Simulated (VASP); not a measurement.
Ta, 1 atom in the cell. Symmetry: Im-3m, No. 229, cubic system. Conventional cell: a = 3.342 Å, b = 3.342 Å, c = 3.342 Å, α = 90.00°, β = 90.00°, γ = 90.00°. Within 3.8 Å of Ta (site symmetry m-3m) lie 14 Ta at 2.89 to 3.34 Å. 

```yaml
Program: VASP 6.6.1
Task: single point
Functional: RPBE
Potentials_or_basis: VASP PAW PBE potentials, release 64 (Ta_pv)
Cutoff: 500 eV
k_mesh: 16 × 16 × 16
Occupations: fermi-dirac, width 0.15 eV
Spin: no spin polarisation
Dipole_correction: no
Further_INCAR_settings: ALGO = Normal; EDIFF = 1e-06; NBANDS = 12
```

Potentials or basis: VASP PAW PBE potentials, release 64 (Ta_pv).

Command:

```sh
$ cat potpaw_PBE.64/Ta_pv/POTCAR > POTCAR
$ mpirun -np 1 vasp_std > vasp.out
```

Hardware: 1 thread of Intel Xeon 8481C, on a shared host.

Q: How long does it take, and how much memory?

A: It took 18 s on 1 thread of Intel Xeon 8481C, on a shared host, peak memory 0.16 GiB. Counts: scf iterations 11, k points 145.
